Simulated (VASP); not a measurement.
# PtS2 in VASP: relaxation of the atoms with PBE+D3(BJ)

Aim: the relaxation of the atoms of PtS2 with PBE+D3(BJ).

Program: VASP 6.6.1. These are calculated values, not measurements. Logs are shortened: lines on timing, memory, paths and dates and some standing lists are left out, and cuts for length are marked.

### Step 1. The cell of the first run

The cell holds a slab with vacuum, 6 atoms: a = 3.542 Å, b = 3.542 Å, c = 22.467 Å, α = 90.00°, β = 90.00°, γ = 120.00°.

### Step 2. Relaxation of the atoms, PBE+D3(BJ) (layers slid over each other)

INCAR reads:

```
SYSTEM = PtS2
PREC     = Accurate       ! precision mode
ENCUT    = 450            ! plane-wave cutoff, eV
EDIFF    = 1E-7           ! SCF threshold, eV
ISMEAR   = 0              ! smearing method
SIGMA    = 0.05           ! smearing width, eV
LREAL    = .FALSE.        ! projectors in reciprocal space
LASPH    = .TRUE.         ! aspherical terms in the spheres
NELM     = 120            ! most SCF steps
ALGO     = Normal         ! electronic algorithm
ISIF     = 2              ! what is computed and relaxed
LWAVE    = .FALSE.        ! write WAVECAR
LCHARG   = .FALSE.        ! write CHGCAR
LDIPOL   = .TRUE.       
IDIPOL   = 3            
DIPOL    = 0.5 0.5 0.380
GGA      = PE             ! functional
IVDW     = 12             ! dispersion correction
IBRION   = 2              ! ionic algorithm
NSW      = 40             ! ionic steps
EDIFFG   = -0.003         ! ionic threshold
GGA_COMPAT= .FALSE.      
NELMIN   = 4            
NELMDL   = -8
```

KPOINTS reads:

```
regular mesh
0
G
  9 9 1
  0 0 0
```

POSCAR reads:

```
PtS2
1.0
    3.5415277692      0.0000000000      0.0000000000
   -1.7707638846      3.0670530163      0.0000000000
    0.0000000000      0.0000000000     22.4670602589
S Pt
4 2
Selective dynamics
Direct
    0.6666666667      0.3333333333      0.2002932270  F F F
    0.3333333333      0.6666666667      0.3106171518  F F T
    1.0000000000      1.0000000000      0.4484872168  F F T
    0.6666666667      1.3333333333      0.5588144101  F F T
    0.0000000000      0.0000000000      0.2556512594  F F T
    0.3333333333      0.6666666667      0.5034568778  F F T
```

Potentials or basis: VASP PAW PBE potentials, release 64 (S, Pt).

Started as:

```console
$ cat potpaw_PBE.64/S/POTCAR potpaw_PBE.64/Pt/POTCAR > POTCAR
$ mpirun -np 1 vasp_std > vasp.out
```

OUTCAR:

```text
SYSTEM = PtS2
   PREC = Accurate
   ENCUT = 450
   EDIFF = 1E-7
   ISMEAR = 0
   LREAL = .FALSE.
   LASPH = .TRUE.
   NELM = 120
   ISIF = 2
   GGA = PE
   IVDW = 12
   IBRION = 2
   NSW = 40
   EDIFFG = -0.003
   NELMIN = 4
   NELMDL = -8
 IVDW          = 12

 ion  position               nearest neighbor table
   1  0.667  0.333  0.200-   5 2.39   5 2.39   5 2.39
   2  0.333  0.667  0.311-   5 2.39   5 2.39   5 2.39
   3  0.000  0.000  0.448-   6 2.39   6 2.39   6 2.39
   4  0.667  0.333  0.559-   6 2.39   6 2.39   6 2.39
   5  0.000  0.000  0.256-   2 2.39   2 2.39   2 2.39   1 2.39   1 2.39   1 2.39
   6  0.333  0.667  0.503-   3 2.39   3 2.39   3 2.39   4 2.39   4 2.39   4 2.39

  LATTYP: Found a hexagonal cell.
 ALAT       =     3.5415277692
 C/A-ratio  =     6.3438893390

  Lattice vectors:

 A1 = (   3.5415277692,   0.0000000000,   0.0000000000)
 A2 = (  -1.7707638846,   3.0670530163,   0.0000000000)
 A3 = (   0.0000000000,   0.0000000000,  22.4670602589)

Analysis of symmetry for initial positions (statically):
=====================================================================
 Subroutine PRICEL returns:
 Original cell was already a primitive cell.

 Routine SETGRP: Setting up the symmetry group for a
 hexagonal supercell.

 Subroutine GETGRP returns: Found 12 space group operations
 (whereof  6 operations were pure point group operations)
 out of a pool of 24 trial point group operations.

The static configuration has the point symmetry C_3v.
 The point group associated with its full space group is D_3d.

Analysis of symmetry for dynamics (positions and initial velocities):
=====================================================================
 Subroutine PRICEL returns:
 Original cell was already a primitive cell.

 Routine SETGRP: Setting up the symmetry group for a
 hexagonal supercell.

 Subroutine GETGRP returns: Found 12 space group operations
 (whereof  6 operations were pure point group operations)
 out of a pool of 24 trial point group operations.

The dynamic configuration has the point symmetry C_3v.
 The point group associated with its full space group is D_3d.

Analysis of constrained symmetry for selective dynamics:
=====================================================================
 Subroutine PRICEL returns:
 Original cell was already a primitive cell.

 Routine SETGRP: Setting up the symmetry group for a
 hexagonal supercell.

 Subroutine GETGRP returns: Found  6 space group operations
 (whereof  6 operations were pure point group operations)
 out of a pool of 24 trial point group operations.

The constrained configuration has the point symmetry C_3v.

 Subroutine INISYM returns: Found  6 space group operations
 (whereof  6 operations are pure point group operations),
 and found     1 'primitive' translations

----------------------------------------------------------------------------------------

                                     Primitive cell

  volume of cell :     244.0384

  direct lattice vectors                    reciprocal lattice vectors
     3.541527769  0.000000000  0.000000000     0.282364015  0.163022940  0.000000000
    -1.770763885  3.067053016  0.000000000     0.000000000  0.326045880  0.000000000
     0.000000000  0.000000000 22.467060259     0.000000000  0.000000000  0.044509606

  length of vectors
     3.541527769  3.541527769 22.467060259     0.326045880  0.326045880  0.044509606

  position of ions in fractional coordinates (direct lattice)
     0.666666667  0.333333333  0.200293227
     0.333333333  0.666666667  0.310617152
     0.000000000  0.000000000  0.448487217
     0.666666667  0.333333333  0.558814410
     0.000000000  0.000000000  0.255651259
     0.333333333  0.666666667  0.503456878

  ion indices of the primitive-cell ions
   primitive index   ion index
                 1           1
                 2           2
                 3           3
                 4           4
                 5           5
                 6           6

----------------------------------------------------------------------------------------

 KPOINTS: regular mesh

Automatic generation of k-mesh.
 Grid dimensions read from file:
 generate k-points for:    9    9    1

 Generating k-lattice:

  Cartesian coordinates                     Fractional coordinates (reciprocal lattice)
     0.031373779  0.018113660  0.000000000     0.111111111  0.000000000  0.000000000
     0.000000000  0.036227320  0.000000000     0.000000000  0.111111111  0.000000000
     0.000000000  0.000000000  0.044509606     0.000000000  0.000000000  1.000000000

  Length of vectors
     0.036227320  0.036227320  0.044509606

  Shift w.r.t. Gamma in fractional coordinates (k-lattice)
     0.000000000  0.000000000  0.000000000

 Subroutine IBZKPT returns following result:
 ===========================================

 Found     12 irreducible k-points:

 Following reciprocal coordinates:
            Coordinates               Weight
  0.000000  0.000000  0.000000      1.000000
  0.111111 -0.000000  0.000000      6.000000
  0.222222 -0.000000  0.000000      6.000000
  0.333333 -0.000000  0.000000      6.000000
  0.444444 -0.000000  0.000000      6.000000
  0.111111  0.111111  0.000000      6.000000
  0.222222  0.111111  0.000000     12.000000
  0.333333  0.111111  0.000000     12.000000
  0.444444  0.111111  0.000000      6.000000
  0.222222  0.222222  0.000000      6.000000
  0.333333  0.222222  0.000000     12.000000
  0.333333  0.333333  0.000000      2.000000
   k-points           NKPTS =     12   k-points in BZ     NKDIM =     12   number of bands    NBANDS=     26
   number of dos      NEDOS =    301   number of ions     NIONS =      6
   total plane-waves  NPLWV = 125440
   dimension x,y,z NGX =    28 NGY =   28 NGZ =  160
   dimension x,y,z NGXF=    56 NGYF=   56 NGZF=  320
   ions per type =               4   2
   NGX,Y,Z   is equivalent  to a cutoff of  13.14, 13.14, 11.84 a.u.
   NGXF,Y,Z  is equivalent  to a cutoff of  26.29, 26.29, 23.68 a.u.
 SYSTEM =  PtS2
   PREC   = accura    normal or accurate (medium, high low for compatibility)
   ISTART =      0    job   : 0-new  1-cont  2-samecut
   ICHARG =      2    charge: 1-file 2-atom 10-const
   ISPIN  =      1    spin polarized calculation?
   LNONCOLLINEAR =      F non collinear calculations
   LSORBIT =      F    spin-orbit coupling
   LASPH  =      T    aspherical Exc in radial PAW
   ENCUT  =  450.0 eV  33.07 Ry    5.75 a.u.   6.13  6.13 38.86*2*pi/ulx,y,z
   NELM   =    120;   NELMIN=  4; NELMDL= -8     # of ELM steps
   EDIFF  = 0.1E-06   stopping-criterion for ELM
   LREAL  =      F    real-space projection
   EDIFFG = -.3E-02   stopping-criterion for IOM
   NSW    =     40    number of steps for IOM
   IBRION =      2    ionic relax: 0-MD 1-quasi-New 2-CG
   NFREE  =      1    steps in history (QN), initial steepest desc. (CG)
   ISIF   =      2    stress and relaxation
   ISYM   =      2    0-nonsym 1-usesym 2-fastsym
   POTIM  = 0.5000    time-step for ionic-motion
   TEBEG  =    0.0;   TEEND  =   0.0 temperature during run
   PSTRESS=    0.0 pullay stress
   NELECT =      44.0000    total number of electrons
   NUPDOWN=      -1.0000    fix difference up-down
   EMIN   =  10.00;   EMAX   =-10.00  energy-range for DOS
   EFERMI =   0.00;   METHOD = LEGACY
   ISMEAR =     0;   SIGMA  =   0.05  broadening in eV -4-tet -1-fermi 0-gaus
   EFERMI_NEDOS =   21; number of points for ismear=-14 and -15
   IALGO  =     38    algorithm
   IMIX   =      4    mixing-type and parameters
     AMIX     =   0.40;   BMIX     =  1.00
     AMIX_MAG =   1.60;   BMIX_MAG =  1.00
  volume/ion in A,a.u.               =      40.67       274.48
  Fermi-wavevector in a.u.,A,eV,Ry     =   0.924854  1.747720 11.637800  0.855354
  Thomas-Fermi vector in A             =   2.050645
   LORBIT       =      0    0 simple, 1 ext, 2 COOP (PROOUT), +10 PAW based schemes
   GGA     = PE    functional components
   LHFCALC =     F    Hartree Fock is set to
   AEXX    =    0.0000 exact exchange contribution
   IVDW    =    12    specifies the selected vdW correction
   LEPSILON=     F    determine dielectric tensor
   LRPA    =     F    only Hartree local field effects (RPA)
 conjugate gradient relaxation of ions
 non-spin polarized calculation
 Gauss-broadening in eV      SIGMA  =   0.05
  energy-cutoff  :      450.00
  volume of cell :      244.04
 maximum number of plane-waves:      5340
 NGX is ok and might be reduce to    28

--------------------------------------- Ionic step        1  -------------------------------------------

 number of electron      44.0000002 magnetization

 Free energy of the ion-electron system (eV)
  ---------------------------------------------------
  ext. energy  EPLUGINS =         0.00000000
  ---------------------------------------------------
  free energy    TOTEN  =       -30.87716900 eV

  energy without entropy =      -30.87716900  energy(sigma->0) =      -30.87716900

------------------------ aborting loop because EDIFF is reached ----------------------------------------

 Edisp (eV)   -1.95684

 E8    (eV) :    -0.8109
[... 117 lines left out ...]
  FREE ENERGIE OF THE ION-ELECTRON SYSTEM (eV)
  ---------------------------------------------------
  free  energy   TOTEN  =       -32.8342647463 eV

  energy  without entropy=      -32.8342647463  energy(sigma->0) =      -32.83426475

 dipolmoment           0.000000      0.000000     -0.000011 electrons x Angstroem

[... ionic steps 4 to 24 ...]

--------------------------------------- Ionic step       25  -------------------------------------------

 number of electron      44.0000002 magnetization

------------------------ aborting loop because EDIFF is reached ----------------------------------------
[... 83 lines left out ...]
--------------------------------------- Ionic step       27  -------------------------------------------

 number of electron      44.0000002 magnetization

 dipolmoment           0.000000      0.000000      0.000019 electrons x Angstroem

 Free energy of the ion-electron system (eV)
  ---------------------------------------------------
  ext. energy  EPLUGINS =         0.00000000
  ---------------------------------------------------
  free energy    TOTEN  =       -30.84209352 eV

  energy without entropy =      -30.84209352  energy(sigma->0) =      -30.84209352

 E-fermi :  -0.1396     XC(G=0):  -5.3492

 val. band max:       -0.4141287230   @ k =   0.1111  -0.0000   0.0000
 cond. band min:       0.8370107025   @ k =   0.2222   0.2222   0.0000
 fundamental gap:      1.2511394255
 Fermi energy:        -0.1395805868

 k-point     1 :       0.0000    0.0000    0.0000
  band No.  band energies     occupation
      1     -14.9905      2.00000
      2     -14.8666      2.00000
      3     -12.8316      2.00000
      4     -12.5732      2.00000
      5      -6.4343      2.00000
      6      -6.4302      2.00000
[... 337 lines left out ...]
     25       1.3152      0.00000
     26       1.6341      0.00000

------------------------ aborting loop because EDIFF is reached ----------------------------------------

 vacuum level on the upper side and lower side of the slab       (xc-potential included)        -0.037        -0.019

 Edisp (eV)   -2.00189

 E8    (eV) :    -0.8298

  FORCE on cell =-STRESS in cart. coord.  units (eV):
  Direction    XX          YY          ZZ          XY          YZ          ZX
  --------------------------------------------------------------------------------------
  -------------------------------------------------------------------------------------
  Total      -0.17426    -0.17426    -0.05874     0.00000    -0.00000     0.00000
  in kB      -1.14409    -1.14409    -0.38567     0.00000    -0.00000     0.00000
  external pressure =       -0.89 kB  Pullay stress =        0.00 kB
[... 21 lines left out ...]
  FREE ENERGIE OF THE ION-ELECTRON SYSTEM (eV)
  ---------------------------------------------------
  free  energy   TOTEN  =       -32.8439799727 eV

  energy  without entropy=      -32.8439799727  energy(sigma->0) =      -32.84397997

 reached required accuracy - stopping structural energy minimisation

 vacuum level on the upper side and lower side of the slab         5.457         5.471
```

It took 20 min on 1 thread of Oxide Virtual Turin-like, shared host; peak memory 0.36 GiB.

Results:

```
Free energy                : -32.8440 eV
Energy gained by relaxing  : 1.7 meV/atom
Ionic steps                : 27
Band gap on the k mesh     : 1.25 eV (least direct gap 1.47 eV)
Dispersion energy per atom : -0.334 eV
```

Step by step:
| step | energy change (eV) | largest force on free atoms (eV/Å) | pressure (GPa) |
| --- | --- | --- | --- |
| 1 | 0.0000 | 0.0438 | -0.28 |
| 2 | -0.0002 | 0.0370 | -0.29 |
| 3 | -0.0003 | 0.0734 | -0.31 |
| 4 | -0.0004 | 0.0687 | -0.31 |
| 5 | -0.0007 | 0.0535 | -0.33 |
| 6 | -0.0011 | 0.0529 | -0.38 |
| 7 | -0.0010 | 0.1102 | -0.46 |
| 8 | -0.0012 | 0.0741 | -0.41 |
| 9 | -0.0015 | 0.0612 | -0.41 |
| 10 | -0.0022 | 0.1031 | -0.39 |
| 11 | -0.0024 | 0.2327 | -0.36 |
| 12 | -0.0025 | 0.1841 | -0.37 |
| 13 | -0.0026 | 0.1828 | -0.37 |
| 14 | -0.0030 | 0.1791 | -0.36 |
| 15 | -0.0037 | 0.1711 | -0.35 |
| 16 | -0.0051 | 0.1555 | -0.33 |
| 17 | -0.0074 | 0.1239 | -0.29 |
| 18 | -0.0096 | 0.0619 | -0.20 |
| 19 | -0.0097 | 0.0515 | -0.18 |
| 20 | -0.0099 | 0.0282 | -0.13 |
| 21 | -0.0099 | 0.0300 | -0.13 |
| 22 | -0.0099 | 0.0106 | -0.10 |
| 23 | -0.0099 | 0.0120 | -0.10 |
| 24 | -0.0100 | 0.0059 | -0.09 |
| 25 | -0.0100 | 0.0042 | -0.09 |
| 26 | -0.0100 | 0.0037 | -0.09 |
| 27 | -0.0100 | 0.0007 | -0.09 |

Final structure:
```
CELL_PARAMETERS angstrom
3.54153 0.00000 0.00000
-1.77076 3.06705 0.00000
0.00000 0.00000 22.46706
ATOMIC_POSITIONS crystal
S 0.66667 0.33333 0.20029
S 0.33333 0.66667 0.31038
S 0.00000 0.00000 0.43911
S 0.66667 0.33333 0.54920
Pt 0.00000 0.00000 0.25551
Pt 0.33333 0.66667 0.49398
```

Caveat: the cell differs from its parent crystal (layers slid over each other); spin-orbit coupling is left out, which moves the levels of the heavy elements.
